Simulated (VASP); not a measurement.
# SiNi3 (Pm-3m) in VASP: notebook

SiNi3 is run at these levels: PBE+U; tasks: single point.

Program: VASP 6.6.1. These are calculated values, not measurements. Logs are shortened: lines on timing, memory, paths and dates and some standing lists are left out, and cuts for length are marked.

## (1) The cell of the first run

The structure is cubic, space group Pm-3m (No. 221). The conventional cell has a = 3.605 Å, b = 3.605 Å, c = 3.605 Å, α = 90.00°, β = 90.00°, γ = 90.00°. Ni (site symmetry 4/mmm) has 8 Ni at 2.55 Å and 4 Si at 2.55 Å within 3.4 Å. Within 3.4 Å of Ni (site symmetry 4/mmm) lie 8 Ni at 2.55 Å and 4 Si at 2.55 Å. Within 3.4 Å of Si (site symmetry m-3m) lie 12 Ni at 2.55 Å.

## (2) Single point, PBE+U, collinear spin, zero start

Input file INCAR:

```
SYSTEM = SiNi3
ALGO = Normal
EDIFF = 1E-6
ENCUT = 600
GGA = PE
GGA_COMPAT = .FALSE.
ISIF = 2
ISMEAR = -1
ISPIN = 2
LASPH = .TRUE.
LCHARG = .FALSE.
LDAU = .TRUE.
LDAUJ = 0 0
LDAUL = 2 -1
LDAUPRINT = 1
LDAUTYPE = 2
LDAUU = 1.17 0
LMAXMIX = 4
LORBIT = 11
LREAL = .FALSE.
LWAVE = .FALSE.
MAGMOM = 0 0 0 0 0 0 0 0
NBANDS = 48
NELM = 200
PREC = Accurate
SIGMA = 0.1
```

Input file KPOINTS:

```
k-points
0
G
  4 4 5
  0 0 0
```

Input file POSCAR:

```
SiNi3
1.0
   -3.6048095700     -3.6048095700      0.0000000000
   -3.6048095700      3.6048095700      0.0000000000
    0.0000000000      0.0000000000     -3.6048095700
Ni Si
6 2
Direct
    0.7500000000      0.2500000000      0.5000000000
    0.2500000000      0.7500000000      0.5000000000
    0.7500000000      0.7500000000      0.5000000000
    0.2500000000      0.2500000000      0.5000000000
    0.0000000000      0.5000000000      0.0000000000
    0.5000000000      0.0000000000      0.0000000000
    0.0000000000      0.0000000000      0.0000000000
    0.5000000000      0.5000000000      0.0000000000
```

Potentials or basis: VASP PAW PBE potentials, release 64 (Ni, Si).

Launch:

```
cat potpaw_PBE.64/Ni/POTCAR potpaw_PBE.64/Si/POTCAR > POTCAR
mpirun -np 1 vasp_std > vasp.out
```

OUTCAR:

```text
SYSTEM = SiNi3
   EDIFF = 1E-6
   ENCUT = 600
   GGA = PE
   ISIF = 2
   ISMEAR = -1
   ISPIN = 2
   LASPH = .TRUE.
   LORBIT = 11
   LREAL = .FALSE.
   NELM = 200
   PREC = Accurate

 ion  position               nearest neighbor table
   1  0.750  0.250  0.500-   3 2.55   4 2.55   5 2.55   6 2.55   7 2.55   8 2.55   5 2.55   6 2.55
                             7 2.55   8 2.55   3 2.55   4 2.55
   2  0.250  0.750  0.500-   3 2.55   4 2.55   5 2.55   6 2.55   7 2.55   8 2.55   5 2.55   6 2.55
                             7 2.55   8 2.55   4 2.55   3 2.55
   3  0.750  0.750  0.500-   1 2.55   2 2.55   5 2.55   6 2.55   7 2.55   8 2.55   5 2.55   6 2.55
                             7 2.55   8 2.55   1 2.55   2 2.55
   4  0.250  0.250  0.500-   1 2.55   2 2.55   5 2.55   6 2.55   7 2.55   8 2.55   5 2.55   6 2.55
                             7 2.55   8 2.55   2 2.55   1 2.55
   5  0.000  0.500  0.000-   1 2.55   2 2.55   3 2.55   4 2.55   7 2.55   8 2.55   1 2.55   2 2.55
                             3 2.55   4 2.55   7 2.55   8 2.55
   6  0.500  0.000  0.000-   1 2.55   2 2.55   3 2.55   4 2.55   7 2.55   8 2.55   1 2.55   2 2.55
                             3 2.55   4 2.55   8 2.55   7 2.55
   7  0.000  0.000  0.000-   1 2.55   2 2.55   3 2.55   4 2.55   5 2.55   6 2.55   1 2.55   2 2.55
                             3 2.55   4 2.55   5 2.55   6 2.55
   8  0.500  0.500  0.000-   1 2.55   2 2.55   3 2.55   4 2.55   5 2.55   6 2.55   1 2.55   2 2.55
                             3 2.55   4 2.55   6 2.55   5 2.55

  LATTYP: Found a simple tetragonal cell.
 ALAT       =     5.0979705837
 C/A-ratio  =     0.7071067812

  Lattice vectors:

 A1 = (  -3.6048095700,  -3.6048095700,   0.0000000000)
 A2 = (  -3.6048095700,   3.6048095700,   0.0000000000)
 A3 = (   0.0000000000,   0.0000000000,  -3.6048095700)

Analysis of symmetry for initial positions (statically):
=====================================================================
 Subroutine PRICEL returns following result:

  LATTYP: Found a simple cubic cell.
 ALAT       =     3.6048095700
[... 12 lines left out ...]
 Subroutine GETGRP returns: Found 16 space group operations
 (whereof 16 operations were pure point group operations)
 out of a pool of 16 trial point group operations.

The static configuration has the point symmetry D_4h.

Analysis of symmetry for dynamics (positions and initial velocities):
=====================================================================
 Subroutine PRICEL returns following result:

  LATTYP: Found a simple cubic cell.
 ALAT       =     3.6048095700
[... 12 lines left out ...]
 Subroutine GETGRP returns: Found 16 space group operations
 (whereof 16 operations were pure point group operations)
 out of a pool of 16 trial point group operations.

The dynamic configuration has the point symmetry D_4h.

Analysis of structural, dynamic, and magnetic symmetry:
=====================================================================
 Subroutine PRICEL returns following result:

  LATTYP: Found a simple cubic cell.
 ALAT       =     3.6048095700
[... 12 lines left out ...]
 Subroutine GETGRP returns: Found 16 space group operations
 (whereof 16 operations were pure point group operations)
 out of a pool of 16 trial point group operations.

The overall configuration has the point symmetry D_4h.

 Subroutine INISYM returns: Found 16 space group operations
 (whereof 16 operations are pure point group operations),
 and found     2 'primitive' translations

----------------------------------------------------------------------------------------

                                     Primitive cell

  volume of cell :      46.8432

  direct lattice vectors                    reciprocal lattice vectors
     0.000000000 -3.604809570  0.000000000     0.000000000 -0.277407164  0.000000000
    -3.604809570  0.000000000  0.000000000    -0.277407164  0.000000000  0.000000000
     0.000000000  0.000000000 -3.604809570     0.000000000  0.000000000 -0.277407164

  length of vectors
     3.604809570  3.604809570  3.604809570     0.277407164  0.277407164  0.277407164

  position of ions in fractional coordinates (direct lattice)
[... 102 lines left out ...]
   angular momentum for each species LDAUL =     2   -1
   U (eV)           for each species LDAUU =   1.2  0.0
   J (eV)           for each species LDAUJ =   0.0  0.0
   GGA     = PE    functional components
   LHFCALC =     F    Hartree Fock is set to
   AEXX    =    0.0000 exact exchange contribution
   IVDW    =     0    specifies the selected vdW correction
   LEPSILON=     F    determine dielectric tensor
   LRPA    =     F    only Hartree local field effects (RPA)
 spin polarized calculation
  energy-cutoff  :      600.00
  volume of cell :       93.69
 maximum number of plane-waves:      3152
 NGX is ok and might be reduce to    42

 number of electron      68.0000053 magnetization      -0.0000003

atom =   1  type =  1  l = 2

 onsite density matrix

spin component  1
[... 182 lines left out ...]
  o =  0.8152  v =  0.0000  0.0000  0.0000  0.0000  0.0000  0.0000 -0.4976 -0.0000 -0.8674 -0.0000      0.0000  0.0000  0.0000  0.0000  0.0000  0.0000  0.0000  0.0000  0.0000  0.0000
  o =  0.8152  v =  0.0000  0.0000  0.0000  0.0000  0.0000  0.0000 -0.8674 -0.0000  0.4976  0.0000      0.0000  0.0000  0.0000  0.0000  0.0000  0.0000  0.0000  0.0000  0.0000  0.0000
  o =  0.8152  v =  0.0000  0.2722  0.0000  0.9623 -0.0000  0.0000  0.0000  0.0000  0.0000  0.0000      0.0000  0.0000  0.0000  0.0000  0.0000  0.0000  0.0000  0.0000  0.0000  0.0000
  o =  0.8152  v =  0.0000 -0.9623 -0.0000  0.2722 -0.0000  0.0000  0.0000  0.0000  0.0000  0.0000      0.0000  0.0000  0.0000  0.0000  0.0000  0.0000  0.0000  0.0000  0.0000  0.0000
  o =  0.8448  v =  0.0000  0.0000  0.0000  0.0000  0.0000  1.0000  0.0000  0.0000  0.0000  0.0000      0.0000  0.0000  0.0000  0.0000  0.0000  0.0000  0.0000  0.0000  0.0000  0.0000
  o =  0.8448  v =  1.0000  0.0000  0.0000  0.0000  0.0000  0.0000  0.0000  0.0000  0.0000  0.0000      0.0000  0.0000  0.0000  0.0000  0.0000  0.0000  0.0000  0.0000  0.0000  0.0000
  o =  0.8569  v =  0.0000  0.0000  0.0000  0.0000  0.0000  0.0000 -0.0000  0.0000  0.0000 -1.0000      0.0000  0.0000  0.0000  0.0000  0.0000  0.0000  0.0000  0.0000  0.0000  0.0000
  o =  0.8569  v =  0.0000 -0.0000 -0.0000  0.0000  1.0000  0.0000  0.0000  0.0000  0.0000  0.0000      0.0000  0.0000  0.0000  0.0000  0.0000  0.0000  0.0000  0.0000  0.0000  0.0000
  o =  0.8926  v =  0.0000  0.0000  0.0000  0.0000  0.0000  0.0000 -0.0000  1.0000 -0.0000  0.0000      0.0000  0.0000  0.0000  0.0000  0.0000  0.0000  0.0000  0.0000  0.0000  0.0000
  o =  0.8926  v =  0.0000 -0.0000  1.0000 -0.0000  0.0000  0.0000  0.0000  0.0000  0.0000  0.0000      0.0000  0.0000  0.0000  0.0000  0.0000  0.0000  0.0000  0.0000  0.0000  0.0000

 number of electron      68.0000053 magnetization       0.0000004

 Free energy of the ion-electron system (eV)
  ---------------------------------------------------
  ext. energy  EPLUGINS =         0.00000000
  ---------------------------------------------------
  free energy    TOTEN  =       -42.43135961 eV

  energy without entropy =      -42.27033996  energy(sigma->0) =      -42.35084979

 E-fermi :   9.3150     XC(G=0): -12.6312

 val. band max:        9.2945671982   @ k =   0.2500   0.0000   0.4000
 cond. band min:       9.5629231556   @ k =   0.2500   0.2500   0.4000
 fundamental gap:      0.2683559574
 Fermi energy:         9.3150166073

 spin component 1

 k-point     1 :       0.0000    0.0000    0.0000
  band No.  band energies     occupation
      1      -1.8627      1.00000
      2       1.3250      1.00000
      3       3.7644      1.00000
      4       3.7644      1.00000
      5       4.8650      1.00000
      6       5.6650      1.00000
[... 871 lines left out ...]
     45      17.2883      0.00000
     46      17.2883      0.00000
 Fermi energy:         9.3150166073

 spin component 2

 k-point     1 :       0.0000    0.0000    0.0000
  band No.  band energies     occupation
      1      -1.8627      1.00000
      2       1.3250      1.00000
      3       3.7644      1.00000
      4       3.7644      1.00000
      5       4.8650      1.00000
      6       5.6650      1.00000
[... 871 lines left out ...]
     45      17.2883      0.00000
     46      17.2883      0.00000
 [bands above 46 left out]

------------------------ aborting loop because EDIFF is reached ----------------------------------------

  FORCE on cell =-STRESS in cart. coord.  units (eV):
  Direction    XX          YY          ZZ          XY          YZ          ZX
  --------------------------------------------------------------------------------------
  -------------------------------------------------------------------------------------
  Total       -9.4766077     -9.4766077     -9.4610403      0.0000000      0.0000000     -0.0000000
  in kB     -162.0639830   -162.0639830   -161.7977570      0.0000000      0.0000000     -0.0000000
  external PRESSURE =    -161.9752410 kB  Pullay stress =       0.0000000 kB

 VOLUME and BASIS-vectors are now :
 -----------------------------------------------------------------------------
  energy-cutoff  :      600.00
  volume of cell :       93.69
      direct lattice vectors                 reciprocal lattice vectors
    -3.604809570 -3.604809570  0.000000000    -0.138703582 -0.138703582  0.000000000
    -3.604809570  3.604809570  0.000000000    -0.138703582  0.138703582  0.000000000
     0.000000000  0.000000000 -3.604809570     0.000000000  0.000000000 -0.277407164

 POSITION                                       TOTAL-FORCE (eV/Angst)
 -----------------------------------------------------------------------------------
     -3.60481     -1.80240     -1.80240        -0.000000      0.000000     -0.000000
     -3.60481      1.80240     -1.80240         0.000000     -0.000000     -0.000000
     -5.40721      0.00000     -1.80240         0.000000     -0.000000     -0.000000
     -1.80240      0.00000     -1.80240        -0.000000     -0.000000     -0.000000
     -1.80240      1.80240      0.00000        -0.000000      0.000000      0.000000
     -1.80240     -1.80240      0.00000         0.000000     -0.000000     -0.000000
      0.00000      0.00000      0.00000        -0.000000      0.000000     -0.000000
     -3.60481      0.00000      0.00000        -0.000000      0.000000     -0.000000
 -----------------------------------------------------------------------------------
    total drift:                               -0.000000      0.000000      0.000000

  FREE ENERGIE OF THE ION-ELECTRON SYSTEM (eV)
  ---------------------------------------------------
  free  energy   TOTEN  =       -42.4313596119 eV

  energy  without entropy=      -42.2703399632  energy(sigma->0) =      -42.35084979

 total charge

# of ion       s       p       d       tot
------------------------------------------
    1        0.443   0.477   8.420   9.340
    2        0.443   0.477   8.420   9.340
    3        0.443   0.477   8.420   9.340
    4        0.443   0.477   8.420   9.340
    5        0.443   0.477   8.422   9.342
    6        0.443   0.477   8.422   9.342
    7        0.735   0.768   0.000   1.503
    8        0.735   0.768   0.000   1.503
--------------------------------------------------
tot          4.128   4.400  50.523  59.051

 magnetization (x)

# of ion       s       p       d       tot
------------------------------------------
    1        0.000   0.000  -0.000  -0.000
    2        0.000   0.000  -0.000  -0.000
    3        0.000   0.000  -0.000  -0.000
    4        0.000   0.000  -0.000  -0.000
    5        0.000   0.000  -0.000  -0.000
    6        0.000   0.000  -0.000  -0.000
    7        0.000  -0.000   0.000  -0.000
    8        0.000  -0.000   0.000  -0.000
--------------------------------------------------
tot          0.000   0.000  -0.000  -0.000
```

Wall time 4.2 min (1 thread of Oxide Virtual Turin-like, shared host); peak memory 0.3 GiB.

Results:

- Free energy: -42.4314 eV
- Pressure: -16.2 GPa
- Band gap on the k mesh: zero (filled and empty bands overlap)
- Net moment: 0.00 μB per cell
- Valence electrons inside the program's atomic spheres: Ni 9.34; Si 1.50

Levels at points of the mesh, in eV from the Fermi level:
Spin up:
```csv
k point,band 31,band 32,band 33,band 34,band 35,band 36,band 37,band 38
"(0.00, 0.00, 0.00)",-0.67,-0.67,-0.36,-0.03,-0.02,-0.02,0.52,0.52
"(0.50, 0.00, 0.00)",-0.55,-0.55,-0.33,-0.33,0.51,0.51,2.35,2.35
"(0.50, 0.50, 0.00)",-0.62,-0.62,-0.02,-0.02,3.32,3.32,3.32,3.32
```
Spin down:
| k point | band 32 | band 33 | band 34 | band 35 | band 36 | band 37 |
| --- | --- | --- | --- | --- | --- | --- |
| (0.00, 0.00, 0.00) | -0.67 | -0.36 | -0.03 | -0.02 | -0.02 | 0.52 |
| (0.50, 0.00, 0.00) | -0.55 | -0.33 | -0.33 | 0.51 | 0.51 | 2.35 |
| (0.50, 0.50, 0.00) | -0.62 | -0.02 | -0.02 | 3.32 | 3.32 | 3.32 |

Eigenvalues of the final occupation matrices:
| site | spin | trace | eigenvalues |
| --- | --- | --- | --- |
| site 1 d | 1 | 4.22 | 0.81 0.82 0.84 0.86 0.89 |
| site 1 d | 2 | 4.22 | 0.81 0.82 0.84 0.86 0.89 |
| site 2 d | 1 | 4.22 | 0.81 0.82 0.84 0.86 0.89 |
| site 2 d | 2 | 4.22 | 0.81 0.82 0.84 0.86 0.89 |
| site 3 d | 1 | 4.22 | 0.81 0.82 0.84 0.86 0.89 |
| site 3 d | 2 | 4.22 | 0.81 0.82 0.84 0.86 0.89 |
| site 4 d | 1 | 4.22 | 0.81 0.82 0.84 0.86 0.89 |
| site 4 d | 2 | 4.22 | 0.81 0.82 0.84 0.86 0.89 |
| site 5 d | 1 | 4.22 | 0.82 0.82 0.84 0.86 0.89 |
| site 5 d | 2 | 4.22 | 0.82 0.82 0.84 0.86 0.89 |
| site 6 d | 1 | 4.22 | 0.82 0.82 0.84 0.86 0.89 |
| site 6 d | 2 | 4.22 | 0.82 0.82 0.84 0.86 0.89 |

Caveat: the cell stands under tension; no moment was typed at the start, so none could form; the U is typed as a test and isn't derived for this compound.

## (3) Single point, PBE+U, collinear spin, zero start

Input file INCAR:

```
SYSTEM = SiNi3
PREC = Accurate ; ENCUT = 600
EDIFF = 1E-6 ; ISMEAR = -1
SIGMA = 0.1 ; LREAL = .False.
LASPH = .True. ; NELM = 200
ALGO = Normal ; ISIF = 2
LWAVE = .False. ; LCHARG = .False.
ISPIN = 2 ; MAGMOM = 0 0 0 0 0 0 0 0
LORBIT = 11 ; LMAXMIX = 4
LDAU = .True. ; LDAUTYPE = 2
LDAUL = 2 -1 ; LDAUU = 1.17 0
LDAUJ = 0 0 ; LDAUPRINT = 1
GGA = PE ; NBANDS = 48
GGA_COMPAT = .False.
```

Input file KPOINTS:

```
Automatic mesh
0
Gamma
  4 4 5
  0.5 0.5 0.5
```

POSCAR is that of step 2.

Potentials or basis: VASP PAW PBE potentials, release 64 (Ni, Si).

Launch:

```
cat potpaw_PBE.64/Ni/POTCAR potpaw_PBE.64/Si/POTCAR > POTCAR
mpirun -np 1 vasp_std > vasp.out
```

It took 84 s on 1 thread of Oxide Virtual Turin-like, shared host; peak memory 0.25 GiB.

The run converged. Its results:

| Item | Value |
| --- | --- |
| Free energy | -42.4375 eV |
| Pressure | -16.2 GPa |
| Band gap on the k mesh | zero (filled and empty bands overlap) |
| Net moment | 0.00 μB per cell |
| Valence electrons inside the program's atomic spheres | Ni 9.34; Si 1.50 |

Levels at points of the mesh, in eV from the Fermi level:
Spin up:
| k point | band 31 | band 32 | band 33 | band 34 | band 35 | band 36 | band 37 | band 38 |
| --- | --- | --- | --- | --- | --- | --- | --- | --- |
| (0.12, 0.12, 0.10) | -0.68 | -0.58 | -0.51 | -0.12 | 0.27 | 0.58 | 0.59 | 0.77 |
Spin down:
| k point | band 31 | band 32 | band 33 | band 34 | band 35 | band 36 | band 37 | band 38 |
| --- | --- | --- | --- | --- | --- | --- | --- | --- |
| (0.12, 0.12, 0.10) | -0.68 | -0.58 | -0.51 | -0.12 | 0.27 | 0.58 | 0.59 | 0.77 |

Eigenvalues of the final occupation matrices:
```
    site  spin  trace               eigenvalues
site 1 d     1   4.23  0.82 0.82 0.84 0.86 0.89
site 1 d     2   4.23  0.82 0.82 0.84 0.86 0.89
site 2 d     1   4.23  0.82 0.82 0.84 0.86 0.89
site 2 d     2   4.23  0.82 0.82 0.84 0.86 0.89
site 3 d     1   4.23  0.82 0.82 0.84 0.86 0.89
site 3 d     2   4.23  0.82 0.82 0.84 0.86 0.89
site 4 d     1   4.23  0.82 0.82 0.84 0.86 0.89
site 4 d     2   4.23  0.82 0.82 0.84 0.86 0.89
site 5 d     1   4.23  0.82 0.82 0.84 0.86 0.89
site 5 d     2   4.23  0.82 0.82 0.84 0.86 0.89
site 6 d     1   4.23  0.82 0.82 0.84 0.86 0.89
site 6 d     2   4.23  0.82 0.82 0.84 0.86 0.89
```

Caveat: the cell stands under tension; no moment was typed at the start, so none could form; the U is typed as a test and isn't derived for this compound.

The gap in the log of VASP goes by the Fermi energy; the results here count the filled bands.